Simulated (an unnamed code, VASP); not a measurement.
# Two plane-wave programs on AlAu2

INCAR

```
  ALGO = Fast
  EDIFF = 1E-6
  ENCUT = 520
  ISIF = 2
  ISMEAR = 0
  LASPH = True
  LCHARG = False
  LREAL = False
  LWAVE = False
  NBANDS = 20
  NELM = 80
  PREC = Accurate
  SIGMA = 0.15
```

The input KPOINTS:

```
k-points
0
Gamma
  16 16 16
```

The input POSCAR:

```
AlAu2
1.0
   -1.6379005816      1.6379005816      4.4052974043
    1.6379005816     -1.6379005816      4.4052974043
    1.6379005816      1.6379005816     -4.4052974043
Al Au
1 2
Direct
    0.0000000000      0.0000000000      0.0000000000
    0.6397166978      0.6397166978      0.0000000000
    0.3602833022      0.3602833022      0.0000000000
```

Input for the unnamed code:

```yaml
crystal:
  lattice:
    - [-1.6379005816, 1.6379005816, 4.4052974043]
    - [1.6379005816, -1.6379005816, 4.4052974043]
    - [1.6379005816, 1.6379005816, -4.4052974043]
  atoms:
    - { symbol: Al, position: [0.0, 0.0, 0.0] }
    - { symbol: Au, position: [0.6397166978, 0.6397166978, 0.0] }
    - { symbol: Au, position: [0.3602833022, 0.3602833022, 0.0] }
basis:
  ecutwfc: 420
kpoints:
  mp_grid: { grid: [16, 16, 16] }
hamiltonian:
  xc: lda
scf:
  occupations: { method: gaussian, width: 0.15 }
output:
  forces: true
  stress: true
  eigenvalues: true
```

Alike in both runs: task single point; functional LDA; k mesh 16 × 16 × 16; occupations gaussian, width 0.15 eV; no spin polarisation.

|  | VASP | unnamed code |
| --- | --- | --- |
| version | VASP 6.6.1 | unnamed code |
| potentials or method | VASP PAW LDA potentials, release 64 (Al, Au) | scalar-relativistic, plane waves, PAW |
| plane-wave cutoff (eV) | 520 | 420 |
| valence electrons in the cell | 25 | 41 |

The unnamed code gave:

| Item | Value |
| --- | --- |
| gap on the k mesh at the Fermi level (eV) | none |
| pressure (GPa) | 7.2 |
| traceless stress, the component that is largest in VASP (GPa) | 11.94 |
| rms of the force components (eV/Å) | 1.775 |

Task: What did VASP give for the same quantities?

Result: gap on the k mesh at the Fermi level (eV): none; pressure (GPa): 7.6; traceless stress, the component that is largest in VASP (GPa): 12.04; rms of the force components (eV/Å): 1.793.

LDA's correlation is that of Perdew and Zunger in VASP and of Perdew and Wang (1992) in the unnamed code. Atom by atom the forces differ by 0.019 eV/Å (rms over components). A gap of «none» marks a metal or a gap that the smearing closes. VASP's potentials hold 25 valence electrons a cell and the unnamed code's 41, so a difference there can come from the potentials and not from the codes.

Neither program's run includes spin-orbit coupling.

Run times:

- unnamed code: 9.1 s of wall time on 2 threads of an Arm Neoverse V1, started by `dft run input.yaml --threads 2 --pin off --max-ram 4096MiB --backend cpu --events-out ev --progress --plain --runs-dir out`.

Each run was timed once on a shared host, so it is rough. A run may also have computed things that aren't shown. The unnamed code was a development build.
